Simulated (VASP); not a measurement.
# MoS (P6_3/mmc) in VASP: notebook

The runs below take MoS through relaxation of shape and atoms at fixed volume, with PBE.

Everything below comes from runs of VASP 6.6.1. Logs are shortened: lines on timing, memory, paths and dates and some standing lists are left out, and cuts for length are marked.

**1. The cell of the first run**

It takes space group P6_3/mmc (No. 194, hexagonal). Conventional cell: a = 3.892 Å, b = 3.892 Å, c = 5.299 Å, α = 90.00°, β = 90.00°, γ = 120.00°. Mo (site symmetry -3m) has 6 S at 2.61 Å and 2 Mo at 2.65 Å within 3.4 Å. S (site symmetry -6m2) has 6 Mo at 2.61 Å and 6 S at 3.47 Å within 3.5 Å.

**2. Relaxation of shape and atoms at fixed volume, PBE, collinear spin (17.37 Å³/atom)**

The input, INCAR:

```
PREC     = Accurate       # precision mode
ENCUT    = 600            # plane-wave cutoff, eV
EDIFF    = 1E-7           # SCF threshold, eV
ISMEAR   = 0              # smearing method
SIGMA    = 0.05           # smearing width, eV
LREAL    = F              # projectors in reciprocal space
LASPH    = T              # aspherical terms in the spheres
NELM     = 150            # most SCF steps
ALGO     = Normal         # electronic algorithm
ISIF     = 4              # what is computed and relaxed
LWAVE    = F              # write WAVECAR
LCHARG   = F              # write CHGCAR
ISPIN    = 2              # spin polarisation
MAGMOM   = 0.05 0.05 0 0  # initial moments
LORBIT   = 11             # projections on sites
LMAXMIX  = 4              # l up to which the mixer works
GGA      = PE             # functional
IBRION   = 2              # ionic algorithm
NSW      = 60             # ionic steps
EDIFFG   = -0.01          # ionic threshold
```

The input, KPOINTS:

```
regular mesh
0
Gamma
  10 10 6
```

The input, POSCAR:

```
MoS
1.0
    3.8915268996      0.0000000000      0.0000000000
   -1.9457634498      3.3701611546      0.0000000000
    0.0000000000      0.0000000000      5.2990917896
Mo S
2 2
Direct
    0.0000000000      0.0000000000      0.0000000000
    0.0000000000      0.0000000000      0.5000000000
    0.3333333333      0.6666666667      0.2500000000
    0.6666666667      0.3333333333      0.7500000000
```

Potentials or basis: VASP PAW PBE potentials, release 64 (Mo_sv, S).

Launch:

```console
$ cat potpaw_PBE.64/Mo_sv/POTCAR potpaw_PBE.64/S/POTCAR > POTCAR
$ mpirun -np 1 vasp_std > vasp.out
```

OUTCAR:

```text
PREC = Accurate
   ENCUT = 600
   EDIFF = 1E-7
   ISMEAR = 0
   LREAL = F
   LASPH = T
   NELM = 150
   ISIF = 4
   ISPIN = 2
   LORBIT = 11
   GGA = PE
   IBRION = 2
   NSW = 60
   EDIFFG = -0.01

 ion  position               nearest neighbor table
   1  0.000  0.000  0.000-   3 2.61   4 2.61   4 2.61   3 2.61   4 2.61   3 2.61   2 2.65   2 2.65

   2  0.000  0.000  0.500-   3 2.61   4 2.61   4 2.61   3 2.61   4 2.61   3 2.61   1 2.65   1 2.65

   3  0.333  0.667  0.250-   1 2.61   2 2.61   1 2.61   2 2.61   1 2.61   2 2.61
   4  0.667  0.333  0.750-   1 2.61   2 2.61   1 2.61   2 2.61   1 2.61   2 2.61

  LATTYP: Found a hexagonal cell.
 ALAT       =     3.8915268996
 C/A-ratio  =     1.3616998999

  Lattice vectors:

 A1 = (   3.8915268996,   0.0000000000,   0.0000000000)
 A2 = (  -1.9457634498,   3.3701611546,   0.0000000000)
 A3 = (   0.0000000000,   0.0000000000,   5.2990917896)

Analysis of symmetry for initial positions (statically):
=====================================================================
 Subroutine PRICEL returns:
 Original cell was already a primitive cell.

 Routine SETGRP: Setting up the symmetry group for a
 hexagonal supercell.

 Subroutine GETGRP returns: Found 24 space group operations
 (whereof 12 operations were pure point group operations)
 out of a pool of 24 trial point group operations.

The static configuration has the point symmetry D_3d.
 The point group associated with its full space group is D_6h.

Analysis of symmetry for dynamics (positions and initial velocities):
=====================================================================
 Subroutine PRICEL returns:
 Original cell was already a primitive cell.

 Routine SETGRP: Setting up the symmetry group for a
 hexagonal supercell.

 Subroutine GETGRP returns: Found 24 space group operations
 (whereof 12 operations were pure point group operations)
 out of a pool of 24 trial point group operations.

The dynamic configuration has the point symmetry D_3d.
 The point group associated with its full space group is D_6h.

Analysis of structural, dynamic, and magnetic symmetry:
=====================================================================
 Subroutine PRICEL returns:
 Original cell was already a primitive cell.

 Routine SETGRP: Setting up the symmetry group for a
 hexagonal supercell.

 Subroutine GETGRP returns: Found 24 space group operations
 (whereof 12 operations were pure point group operations)
 out of a pool of 24 trial point group operations.

The overall configuration has the point symmetry D_3d.
 The point group associated with its full space group is D_6h.

 Subroutine INISYM returns: Found 24 space group operations
 (whereof 12 operations are pure point group operations),
 and found     1 'primitive' translations

----------------------------------------------------------------------------------------

                                     Primitive cell

  volume of cell :      69.4980

  direct lattice vectors                    reciprocal lattice vectors
     3.891526900  0.000000000  0.000000000     0.256968544  0.148360858  0.000000000
    -1.945763450  3.370161155  0.000000000     0.000000000  0.296721716  0.000000000
     0.000000000  0.000000000  5.299091790     0.000000000  0.000000000  0.188711583

  length of vectors
     3.891526900  3.891526900  5.299091790     0.296721716  0.296721716  0.188711583

  position of ions in fractional coordinates (direct lattice)
     0.000000000  0.000000000  0.000000000
     0.000000000  0.000000000  0.500000000
     0.333333333  0.666666667  0.250000000
     0.666666667  0.333333333  0.750000000

  ion indices of the primitive-cell ions
   primitive index   ion index
                 1           1
                 2           2
                 3           3
                 4           4

----------------------------------------------------------------------------------------

 KPOINTS: regular mesh

Automatic generation of k-mesh.
 Grid dimensions read from file:
 generate k-points for:   10   10    6

 Generating k-lattice:

  Cartesian coordinates                     Fractional coordinates (reciprocal lattice)
     0.025696854  0.014836086  0.000000000     0.100000000  0.000000000  0.000000000
     0.000000000  0.029672172  0.000000000     0.000000000  0.100000000  0.000000000
     0.000000000  0.000000000  0.031451930     0.000000000  0.000000000  0.166666667

  Length of vectors
     0.029672172  0.029672172  0.031451930

  Shift w.r.t. Gamma in fractional coordinates (k-lattice)
     0.000000000  0.000000000  0.000000000

 Subroutine IBZKPT returns following result:
 ===========================================

 Found     56 irreducible k-points:

 Following reciprocal coordinates:
            Coordinates               Weight
  0.000000  0.000000  0.000000      1.000000
  0.100000  0.000000  0.000000      6.000000
  0.200000  0.000000  0.000000      6.000000
  0.300000 -0.000000  0.000000      6.000000
  0.400000  0.000000  0.000000      6.000000
  0.500000 -0.000000  0.000000      3.000000
[... 16 lines left out ...]
  0.300000  0.100000  0.166667     24.000000
  0.400000  0.100000  0.166667     24.000000
 [... further k-points ...]
   k-points           NKPTS =     56   k-points in BZ     NKDIM =     56   number of bands    NBANDS=     24
   number of dos      NEDOS =    301   number of ions     NIONS =      4
   total plane-waves  NPLWV =  43008
   dimension x,y,z NGX =    32 NGY =   32 NGZ =   42
   dimension x,y,z NGXF=    64 NGYF=   64 NGZF=   84
   ions per type =               2   2
   NGX,Y,Z   is equivalent  to a cutoff of  13.67, 13.67, 13.18 a.u.
   NGXF,Y,Z  is equivalent  to a cutoff of  27.34, 27.34, 26.35 a.u.
 SYSTEM =  unknown system
   PREC   = accura    normal or accurate (medium, high low for compatibility)
   ISTART =      0    job   : 0-new  1-cont  2-samecut
   ICHARG =      2    charge: 1-file 2-atom 10-const
   ISPIN  =      2    spin polarized calculation?
   LNONCOLLINEAR =      F non collinear calculations
   LSORBIT =      F    spin-orbit coupling
   LASPH  =      T    aspherical Exc in radial PAW
   ENCUT  =  600.0 eV  44.10 Ry    6.64 a.u.   7.77  7.77 10.58*2*pi/ulx,y,z
   NELM   =    150;   NELMIN=  2; NELMDL= -5     # of ELM steps
   EDIFF  = 0.1E-06   stopping-criterion for ELM
   LREAL  =      F    real-space projection
   EDIFFG = -.1E-01   stopping-criterion for IOM
   NSW    =     60    number of steps for IOM
   IBRION =      2    ionic relax: 0-MD 1-quasi-New 2-CG
   NFREE  =      1    steps in history (QN), initial steepest desc. (CG)
   ISIF   =      4    stress and relaxation
   ISYM   =      2    0-nonsym 1-usesym 2-fastsym
   POTIM  = 0.5000    time-step for ionic-motion
   TEBEG  =    0.0;   TEEND  =   0.0 temperature during run
   PSTRESS=    0.0 pullay stress
   NELECT =      40.0000    total number of electrons
   NUPDOWN=      -1.0000    fix difference up-down
   EMIN   =  10.00;   EMAX   =-10.00  energy-range for DOS
   EFERMI =   0.00;   METHOD = LEGACY
   ISMEAR =     0;   SIGMA  =   0.05  broadening in eV -4-tet -1-fermi 0-gaus
   EFERMI_NEDOS =   21; number of points for ismear=-14 and -15
   IALGO  =     38    algorithm
   IMIX   =      4    mixing-type and parameters
     AMIX     =   0.40;   BMIX     =  1.00
     AMIX_MAG =   1.60;   BMIX_MAG =  1.00
  volume/ion in A,a.u.               =      17.37       117.25
  Fermi-wavevector in a.u.,A,eV,Ry     =   1.361771  2.573374 25.230923  1.854421
  Thomas-Fermi vector in A             =   2.488318
   LORBIT       =     11    0 simple, 1 ext, 2 COOP (PROOUT), +10 PAW based schemes
   GGA     = PE    functional components
   LHFCALC =     F    Hartree Fock is set to
   AEXX    =    0.0000 exact exchange contribution
   IVDW    =     0    specifies the selected vdW correction
   LEPSILON=     F    determine dielectric tensor
   LRPA    =     F    only Hartree local field effects (RPA)
 conjugate gradient relaxation of ions
 spin polarized calculation
 Gauss-broadening in eV      SIGMA  =   0.05
  energy-cutoff  :      600.00
  volume of cell :       69.50
 maximum number of plane-waves:      2350
 NGX is ok and might be reduce to    32

--------------------------------------- Ionic step        1  -------------------------------------------

 number of electron      39.9999999 magnetization       0.0054500

 Free energy of the ion-electron system (eV)
  ---------------------------------------------------
  ext. energy  EPLUGINS =         0.00000000
  ---------------------------------------------------
  free energy    TOTEN  =       -30.33695262 eV

  energy without entropy =      -30.33132670  energy(sigma->0) =      -30.33413966

------------------------ aborting loop because EDIFF is reached ----------------------------------------

  FORCE on cell =-STRESS in cart. coord.  units (eV):
  Direction    XX          YY          ZZ          XY          YZ          ZX
  --------------------------------------------------------------------------------------
  -------------------------------------------------------------------------------------
  Total       -5.3583530     -5.3583530     -5.8693404     -0.0000000     -0.0000000      0.0000000
  in kB     -123.5292366   -123.5292366   -135.3093264     -0.0000000     -0.0000000      0.0000000
  external PRESSURE =    -127.4559332 kB  Pullay stress =       0.0000000 kB
[... 99 lines left out ...]
  energy  without entropy=      -30.3321673055  energy(sigma->0) =      -30.33575038

--------------------------------------- Ionic step        4  -------------------------------------------

 number of electron      40.0000004 magnetization       0.0028128

 Free energy of the ion-electron system (eV)
  ---------------------------------------------------
  ext. energy  EPLUGINS =         0.00000000
  ---------------------------------------------------
  free energy    TOTEN  =       -30.33943204 eV

  energy without entropy =      -30.33221687  energy(sigma->0) =      -30.33582445

 E-fermi :   9.3177     XC(G=0): -11.5103

 val. band max:        9.3083522737   @ k =   0.2000   0.2000   0.0000
 cond. band min:       9.3219568719   @ k =   0.3000   0.2000   0.3333
 fundamental gap:      0.0136045982
 Fermi energy:         9.3177108341

 spin component 1

 k-point     1 :       0.0000    0.0000    0.0000
  band No.  band energies     occupation
      1     -52.0117      1.00000
      2     -51.8333      1.00000
      3     -26.7926      1.00000
      4     -26.0795      1.00000
      5     -26.0795      1.00000
      6     -25.9120      1.00000
[... 637 lines left out ...]
     23      10.4535      0.00000
     24      10.9193      0.00000

 [... further k-points ...]

 spin component 2

 k-point     1 :       0.0000    0.0000    0.0000
  band No.  band energies     occupation
      1     -52.0109      1.00000
      2     -51.8325      1.00000
      3     -26.7919      1.00000
      4     -26.0786      1.00000
      5     -26.0786      1.00000
      6     -25.9110      1.00000
[... 670 lines left out ...]
  FREE ENERGIE OF THE ION-ELECTRON SYSTEM (eV)
  ---------------------------------------------------
  free  energy   TOTEN  =       -30.3394320382 eV

  energy  without entropy=      -30.3322168667  energy(sigma->0) =      -30.33582445

 reached required accuracy - stopping structural energy minimisation

 total charge

# of ion       s       p       d       tot
------------------------------------------
    1        2.240   6.117   3.998  12.354
    2        2.240   6.117   3.998  12.354
    3        1.308   2.343   0.000   3.651
    4        1.308   2.343   0.000   3.651
--------------------------------------------------
tot          7.096  16.919   7.995  32.010

 magnetization (x)

# of ion       s       p       d       tot
------------------------------------------
    1        0.000   0.000   0.001   0.001
    2        0.000   0.000   0.001   0.001
    3       -0.000  -0.000   0.000  -0.000
    4       -0.000  -0.000   0.000  -0.000
--------------------------------------------------
tot          0.000  -0.000   0.002   0.002
```

It took 14 min on 1 thread of Oxide Virtual Turin-like, shared host; peak memory 0.31 GiB.

Results:

```yaml
Free_energy: -30.3394 eV
Energy_gained_by_relaxing: 0.6 meV/atom
Ionic_steps: 4
Pressure_after_relaxing: -12.2 GPa
Band_gap_on_the_k_mesh: zero (filled and empty bands overlap)
Net_moment: 0.00 μB per cell
Valence_electrons_inside_the_program's_atomic_spheres: Mo 12.35; S 3.65
```

The path:
```
step  energy change (eV)  largest force (eV/Å)  pressure (GPa)  volume (Å³)
   1              0.0000                0.0000          -12.75        69.50
   2             -0.0016                0.0000          -12.54        69.50
   3             -0.0024                0.0000          -12.29        69.50
   4             -0.0025                0.0000          -12.18        69.50
```

Final structure:
```xyz
4
Lattice="3.9125 0.0000 0.0000 -1.9563 3.3883 0.0000 0.0000 0.0000 5.2424" Properties=species:S:1:pos:R:3 pbc="T T T"
Mo    3.9125    0.0000    5.2424
Mo    3.9125    0.0000    2.6212
S     0.0000    2.2589    1.3106
S     1.9563    1.1294    3.9318
```

**3. Relaxation of shape and atoms at fixed volume, PBE, collinear spin (16.11 Å³/atom)**

This run uses another cell than the first one, of 16.11 Å³/atom.

The input, INCAR:

```
PREC = Accurate
ENCUT = 600
EDIFF = 1E-6
ISMEAR = 0
SIGMA = 0.05
LREAL = F
LASPH = T
NELM = 150
ALGO = Normal
ISIF = 4
LWAVE = F
LCHARG = F
ISPIN = 2
MAGMOM = 0.05 0.05 0 0
LORBIT = 11
LMAXMIX = 4
GGA = PE
IBRION = 2
NSW = 60
EDIFFG = -0.01
```

KPOINTS is that of step 2.

The input, POSCAR:

```
MoS
1.0
    3.7665682712      0.0000000000      0.0000000000
   -1.8832841356      3.2619438079      0.0000000000
    0.0000000000      0.0000000000      5.2451427846
Mo S
2 2
Direct
    0.0000000000      0.0000000000      0.0000000000
    0.0000000000      0.0000000000      0.5000000000
    0.3333333333      0.6666666667      0.2500000000
    0.6666666667      0.3333333333      0.7500000000
```

Potentials or basis: VASP PAW PBE potentials, release 64 (Mo_sv, S).

Launch:

```console
$ cat potpaw_PBE.64/Mo_sv/POTCAR potpaw_PBE.64/S/POTCAR > POTCAR
$ mpirun -np 1 vasp_std > vasp.out
```

Wall time 5.1 min (1 thread of Oxide Virtual Turin-like, shared host); peak memory 0.28 GiB.

Results (log left out):

```yaml
Free_energy: -30.5933 eV
Energy_gained_by_relaxing: 0.2 meV/atom
Ionic_steps: 3
Pressure_after_relaxing: -3.1 GPa
Band_gap_on_the_k_mesh: zero (filled and empty bands overlap)
Net_moment: 0.00 μB per cell
Valence_electrons_inside_the_program's_atomic_spheres: Mo 12.46; S 3.69
```

Stress tensor (GPa, compression positive):
```
-3.05  0.00  0.00
 0.00 -3.05  0.00
 0.00  0.00 -3.15
```

Step by step:
```
step  energy change (eV)  largest force (eV/Å)  pressure (GPa)  volume (Å³)
   1              0.0000                0.0000           -3.26        64.44
   2             -0.0006                0.0000           -3.15        64.44
   3             -0.0006                0.0000           -3.08        64.44
```

Final structure:
```
CELL_PARAMETERS angstrom
3.77307 0.00000 0.00000
-1.88653 3.26757 0.00000
0.00000 0.00000 5.22708
ATOMIC_POSITIONS crystal
Mo 0.00000 0.00000 0.00000
Mo 0.00000 0.00000 0.50000
S 0.33333 0.66667 0.25000
S 0.66667 0.33333 0.75000
```

Levels at points of the mesh, in eV from the Fermi level:
Spin up:
```tsv
k point	band 17	band 18	band 19	band 20	band 21	band 22	band 23	band 24
(0.00, 0.00, 0.00)	-2.71	-2.71	-2.03	-1.45	-1.45	1.73	1.73	2.52
(0.50, 0.00, 0.00)	-4.09	-1.12	-0.59	0.20	0.63	1.29	1.40	1.61
(0.00, 0.00, 0.50)	-1.32	-1.32	-1.32	-1.32	-0.74	-0.74	2.39	2.39
(0.50, 0.00, 0.50)	-1.48	-1.48	-0.02	-0.02	0.02	0.02	1.59	1.59
```
Spin down:
| k point | band 16 | band 17 | band 18 | band 19 | band 20 | band 21 | band 22 | band 23 | band 24 |
| --- | --- | --- | --- | --- | --- | --- | --- | --- | --- |
| (0.00, 0.00, 0.00) | -2.94 | -2.71 | -2.71 | -2.03 | -1.45 | -1.45 | 1.73 | 1.73 | 2.52 |
| (0.50, 0.00, 0.00) | -4.46 | -4.09 | -1.12 | -0.59 | 0.20 | 0.63 | 1.29 | 1.40 | 1.61 |
| (0.00, 0.00, 0.50) | -5.26 | -1.32 | -1.32 | -1.32 | -1.32 | -0.74 | -0.74 | 2.39 | 2.39 |
| (0.50, 0.00, 0.50) | -4.43 | -1.48 | -1.48 | -0.02 | -0.02 | 0.02 | 0.02 | 1.59 | 1.59 |

The gap in the log of VASP goes by the Fermi energy; the results here count the filled bands.